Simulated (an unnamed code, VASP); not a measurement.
One calculation of SiI, two programs

```
Si I
1.0
     0.00000    3.35430    3.35430
     3.35430    0.00000    3.35430
     3.35430    3.35430    0.00000
Si I
1 1
Direct
  0.00000 0.00000 0.00000
  0.25000 0.25000 0.25000
```

Alike in both runs: functional LDA; k mesh 5 × 5 × 5; no spin polarisation.

The unnamed code relaxed the structure, and its values are those at the end. VASP's run is a single point on that final structure, the one shown.

|  | VASP | unnamed code |
| --- | --- | --- |
| version | VASP 6.6.1 | unnamed code |
| potentials or method | VASP PAW LDA potentials, release 64 (Si, I), cutoff 500 eV | PAW plane waves |
| occupations | methfessel-paxton of order 1, width 0.15 eV | cold, width 0.15 eV |
| valence electrons in the cell | 11 | 21 |

VASP gave:

* gap on the k mesh at the Fermi level (eV): none
* pressure (GPa): 0.1

Q: Estimate the unnamed code's values.

A: gap on the k mesh at the Fermi level (eV): none; pressure (GPa): 0.0.

LDA's correlation is that of Perdew and Zunger in VASP and of Perdew and Wang (1992) in the unnamed code. A gap of «none» marks a metal or a gap that the smearing closes. VASP's potentials hold 11 valence electrons a cell and the unnamed code's 21, so a difference there can come from the potentials and not from the codes. The unnamed code's warnings: stress scf threshold loose.

Spin-orbit coupling is off throughout.
